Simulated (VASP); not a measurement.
# NbH2 in VASP: notebook, part 2 of 2

VASP 6.6.1. Earlier steps stand in the parts before.

### 3 Single point, PBEsol (7.68 Å³/atom)

This run uses another cell than the first one, of 7.68 Å³/atom.

Contents of INCAR:

```
PREC = Accurate
ENCUT = 520
EDIFF = 1E-6
ISMEAR = 0
SIGMA = 0.15
LREAL = F
LASPH = T
NELM = 80
ALGO = Fast
ISIF = 2
LWAVE = F
LCHARG = F
GGA = PS
NBANDS = 14
```

Contents of KPOINTS:

```
Automatic mesh
0
Gamma
  16 16 16
```

Contents of POSCAR:

```
NbH2
1.0
    0.0922313962      2.3057849046      2.3057849046
    2.3057849046      0.0922313962      2.3057849046
    2.3057849046      2.3057849046      0.0922313962
Nb H
1 2
Direct
    0.0000000000      0.0000000000      0.0000000000
    0.2500000000      0.2500000000      0.2500000000
    0.7500000000      0.7500000000      0.7500000000
```

Potentials or basis: VASP PAW PBE potentials, release 64 (Nb_sv, H).

Run with:

```
$ cat potpaw_PBE.64/Nb_sv/POTCAR potpaw_PBE.64/H/POTCAR > POTCAR
$ mpirun -np 1 vasp_std > vasp.out
```

OUTCAR:

```text
PREC = Accurate
   ENCUT = 520
   EDIFF = 1E-6
   ISMEAR = 0
   LREAL = F
   LASPH = T
   NELM = 80
   ISIF = 2
   GGA = PS

 ion  position               nearest neighbor table
   1  0.000  0.000  0.000-   3 1.93   2 1.93   3 1.93   3 1.93   2 1.93   2 1.93
   2  0.250  0.250  0.250-   1 1.93   1 1.93   1 1.93
   3  0.750  0.750  0.750-   1 1.93   1 1.93   1 1.93

  LATTYP: Found a trigonal (rhomboedric) cell.
 ALAT       =     3.2621763721
 COS(alpha) =     0.5395683453

[... 592 lines left out ...]
     10      11.5439      0.00000
     11      11.6619      0.00000
     12      20.8936      0.00000
     13      23.5451      0.00000
     14      24.5418      0.00000

 [... further k-points ...]
[... 5 lines left out ...]
  --------------------------------------------------------------------------------------
  -------------------------------------------------------------------------------------
  Total        0.0768897      0.0768897      0.0768897     -0.7986366     -0.7986366     -0.7986366
  in kB        5.3450254      5.3450254      5.3450254    -55.5176108    -55.5176108    -55.5176108
  external PRESSURE =       5.3450254 kB  Pullay stress =       0.0000000 kB

 VOLUME and BASIS-vectors are now :
 -----------------------------------------------------------------------------
  energy-cutoff  :      520.00
  volume of cell :       23.05
      direct lattice vectors                 reciprocal lattice vectors
     0.092231396  2.305784905  2.305784905    -0.230310187  0.221452102  0.221452102
     2.305784905  0.092231396  2.305784905     0.221452102 -0.230310187  0.221452102
     2.305784905  2.305784905  0.092231396     0.221452102  0.221452102 -0.230310187

 POSITION                                       TOTAL-FORCE (eV/Angst)
 -----------------------------------------------------------------------------------
      0.00000      0.00000      0.00000        -0.000000     -0.000000     -0.000000
      1.17595      1.17595      1.17595        -0.179357     -0.179357     -0.179357
      3.52785      3.52785      3.52785         0.179357      0.179357      0.179357
 -----------------------------------------------------------------------------------
    total drift:                               -0.000000      0.000000      0.000000

  FREE ENERGIE OF THE ION-ELECTRON SYSTEM (eV)
  ---------------------------------------------------
  free  energy   TOTEN  =       -18.4572081626 eV

  energy  without entropy=      -18.4468190549  energy(sigma->0) =      -18.45201361
```

stdout:

```text
POSCAR found type information on POSCAR NbH
 POSCAR found :  2 types and       3 ions
 scaLAPACK will be used
 -----------------------------------------------------------------------------
|                                                                             |
|                                                                             |
|     You enforced a specific xc type in the INCAR file but a different       |
|     I HOPE YOU KNOW WHAT YOU ARE DOING!                                     |
|                                                                             |
 -----------------------------------------------------------------------------

 LDA part: xc-table for (Slater+PW92), standard interpolation
 POSCAR, INCAR and KPOINTS ok, starting setup
 FFT: planning ... GRIDC
 FFT: planning ... GRID_SOFT
 FFT: planning ... GRID
 WAVECAR not read
 entering main loop
WARNING in EDDRMM: call to ZHEGV failed, returncode =   6  3     11
WARNING in EDDRMM: call to ZHEGV failed, returncode =   6  3     12
WARNING in EDDRMM: call to ZHEGV failed, returncode =   6  3     12
WARNING in EDDRMM: call to ZHEGV failed, returncode =   8  4     11
WARNING in EDDRMM: call to ZHEGV failed, returncode =   8  4     14
WARNING in EDDRMM: call to ZHEGV failed, returncode =   6  3     11
WARNING in EDDRMM: call to ZHEGV failed, returncode =   6  3     13
```

Run time: 4.7 min. Hardware: 1 thread of Oxide Virtual Turin-like, shared host; peak memory 0.21 GiB.

What came out:

* Free energy: -18.4572 eV
* Pressure: 0.5 GPa
* Largest force: 0.311 eV/Å
* Band gap on the k mesh: zero (an odd number of electrons rules out a gap without spin polarisation)

Forces on the atoms (eV/Å):
```
Nb   0.000  0.000  0.000
H   -0.179 -0.179 -0.179
H    0.179  0.179  0.179
```

Levels at points of the mesh, in eV from the Fermi level:
```tsv
k point	band 6	band 7	band 8	band 9	band 10	band 11
(0.00, 0.00, 0.00)	-1.87	-1.20	-1.20	-1.11	1.36	1.36
(0.50, 0.00, 0.00)	-4.76	-1.65	-0.94	2.47	3.08	5.02
(0.50, 0.50, 0.00)	-4.95	-4.50	2.70	3.00	3.24	6.77
(0.50, 0.50, 0.50)	-5.29	-1.13	-1.13	2.63	2.63	5.41
```

Caveat: the PAW data sets were made with another functional, which shifts forces and pressure a little; an odd number of electrons without spin polarisation forces a metal; a magnetic or distorted state may lie lower.

### 4 Single point, PBEsol (7.68 Å³/atom)

This run uses another cell than the first one, of 7.68 Å³/atom.

Contents of INCAR:

```
SYSTEM = NbH2
PREC = Accurate
ENCUT = 520
EDIFF = 1E-6
ISMEAR = 0
SIGMA = 0.15
LREAL = .False.
LASPH = .True.
NELM = 100
ALGO = Fast
ISIF = 2
LWAVE = .False.
LCHARG = .False.
GGA = PS
NBANDS = 14
```

Contents of KPOINTS:

```
Automatic mesh
0
Gamma
  16 16 16
  0 0 0
```

Contents of POSCAR:

```
NbH2
1.0
   -0.0905062246      2.2144061158      2.2144061158
    2.2144061158     -0.0905062246      2.2144061158
    2.2144061158      2.2144061158     -0.0905062246
Nb H
1 2
Direct
    0.0000000000      0.0000000000      0.0000000000
    0.2500000000      0.2500000000      0.2500000000
    0.7500000000      0.7500000000      0.7500000000
```

Run with:

```
$ cat potpaw_PBE.64/Nb_sv/POTCAR potpaw_PBE.64/H/POTCAR > POTCAR
$ mpirun -np 1 vasp_std > vasp.out
```

It took 2.5 min on 1 thread of Oxide Virtual Turin-like, shared host; peak memory 0.21 GiB.

It converged, with:

* Free energy: -18.4521 eV
* Pressure: 0.6 GPa
* Largest force: 0.425 eV/Å
* Band gap on the k mesh: zero (an odd number of electrons rules out a gap without spin polarisation)

Forces on the atoms (eV/Å):
```
Nb   0.000  0.000  0.000
H    0.245  0.245  0.245
H   -0.245 -0.245 -0.245
```

Stress tensor (GPa, compression positive):
```
0.57 6.40 6.40
6.40 0.57 6.40
6.40 6.40 0.57
```

Levels at points of the mesh, in eV from the Fermi level:
```tsv
k point	band 4	band 5	band 6	band 7	band 8	band 9	band 10	band 11	band 12	band 13
(0.00, 0.00, 0.00)	-30.98	-10.83	-1.66	-1.66	-1.10	-0.94	1.37	1.37	12.56	13.12
(0.50, 0.00, 0.00)	-31.09	-8.52	-5.03	-1.57	-0.82	2.47	2.86	5.23	6.27	12.16
(0.50, 0.50, 0.00)	-31.24	-7.69	-4.94	-4.49	2.74	2.92	3.29	6.75	7.79	8.75
(0.50, 0.50, 0.50)	-31.20	-8.59	-4.48	-1.41	-1.41	2.96	2.96	4.82	6.89	12.05
```

Caveat: the PAW data sets were made with another functional, which shifts forces and pressure a little; an odd number of electrons without spin polarisation forces a metal; a magnetic or distorted state may lie lower.

### 5 Summary

```tsv
cell	gap on the mesh (eV)	pressure (GPa)	largest force (eV/Å)
a = 3.277 Å, angles 60.0°, 3 atoms	none	-12.9	-
a = 3.262 Å, angles 57.3°, 3 atoms	none	0.5	0.31
a = 3.133 Å, angles 62.7°, 3 atoms	none	0.6	0.42
```

Alike in all rows: task single point; level PBEsol; potentials or basis VASP PAW PBE potentials, release 64 (Nb_sv, H); no spin polarisation; k mesh 16 × 16 × 16; cutoff (eV) 520; smearing gaussian 0.15 eV.

Caveats: the PAW data sets were made with another functional, which shifts forces and pressure a little; an odd number of electrons without spin polarisation forces a metal; a magnetic or distorted state may lie lower; the cell stands under tension (at least some runs).

Total energies depend on the potentials used, so only differences within one code and one set of settings carry meaning.
